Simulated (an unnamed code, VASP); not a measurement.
**One calculation of Mo4C3, two programs**

INCAR

```
SYSTEM = Mo4C3
PREC = Accurate
ENCUT = 520
EDIFF = 1E-6
ISMEAR = 0
SIGMA = 0.1
LREAL = .FALSE.
LASPH = .TRUE.
NELM = 150
ALGO = Normal
ISIF = 2
LWAVE = .FALSE.
LCHARG = .FALSE.
ISPIN = 2
MAGMOM = 1 1 1 1 0 0 0
LORBIT = 11
LMAXMIX = 4
GGA = PE
NBANDS = 47
```

File KPOINTS:

```
regular mesh
0
G
  6 6 6
  0 0 0
```

POSCAR

```
Mo4C3
1.0
    1.5484908500      0.8940216100      9.7144556000
   -1.5484908500      0.8940216100      9.7144556000
    0.0000000000     -1.7880432100      9.7144556000
Mo C
4 3
Direct
    0.8782230000      0.8782230000      0.8782230000
    0.1217770000      0.1217770000      0.1217770000
    0.3753970000      0.3753970000      0.3753970000
    0.6246030000      0.6246030000      0.6246030000
    0.2560229900      0.2560229900      0.2560229900
    0.5000000000      0.5000000000      0.5000000000
    0.7439770100      0.7439770100      0.7439770100
```

Input for the unnamed code:

```yaml
crystal:
  lattice:
    - [1.54849085, 0.89402161, 9.7144556]
    - [-1.54849085, 0.89402161, 9.7144556]
    - [0.0, -1.78804321, 9.7144556]
  atoms:
    - { symbol: Mo, position: [0.878223, 0.878223, 0.878223], spin: 1.0 }
    - { symbol: Mo, position: [0.121777, 0.121777, 0.121777], spin: 1.0 }
    - { symbol: Mo, position: [0.375397, 0.375397, 0.375397], spin: 1.0 }
    - { symbol: Mo, position: [0.624603, 0.624603, 0.624603], spin: 1.0 }
    - { symbol: C, position: [0.25602299, 0.25602299, 0.25602299] }
    - { symbol: C, position: [0.5, 0.5, 0.5] }
    - { symbol: C, position: [0.74397701, 0.74397701, 0.74397701] }
basis:
  ecutwfc: 420
kpoints:
  mp_grid: { grid: [6, 6, 6] }
hamiltonian:
  xc: pbe
scf:
  occupations: { method: gaussian, width: 0.1 }
  lower_state_search: "off"
output:
  forces: true
  stress: true
  eigenvalues: true
  populations: true
magnetization:
  spin_polarized: true
```

Alike in both runs: task single point; functional PBE; k mesh 6 × 6 × 6; occupations gaussian, width 0.1 eV; collinear spin.

|  | VASP | unnamed code |
| --- | --- | --- |
| version | VASP 6.6.1 | unnamed code |
| potentials or method | VASP PAW PBE potentials, release 64 (Mo_sv, C) | scalar-relativistic, plane waves, PAW |
| plane-wave cutoff (eV) | 520 | 420 |
| valence electrons in the cell | 68 | 68 |

```tsv
	VASP	unnamed code	unnamed code less VASP
gap on the k mesh at the Fermi level (eV)	none	none	-
pressure (GPa)	-1.2	-1.7	-0.48
traceless stress, the component that is largest in VASP (GPa)	-0.84	-0.84	0.000
rms of the force components (eV/Å)	0.037	0.040	+0.0026
net moment per atom (μB)	0.00	0.00	0.000
```

Atom by atom the forces differ by 0.005 eV/Å (rms over components). A gap of «none» marks a metal or a gap that the smearing closes. The functional is the same, so the differences come from potentials, cutoffs and numerics. The unnamed code's warnings: seeded moment not kept.

The k mesh is coarse, so the values compare programs but aren't converged.

Time and hardware:

- unnamed code: 11 s of wall time on 1 thread of an Intel Xeon 6975P-C (Granite Rapids), started by `dft run input.yaml --threads 1 --pin off --max-ram 2560MiB --backend cpu --events-out ev --progress --plain --runs-dir out`.

Each time is that of a single run on a host shared with other jobs, which can slow it. A run may also have computed things that aren't shown. The unnamed code was a development build. These times show the scale of the cost.
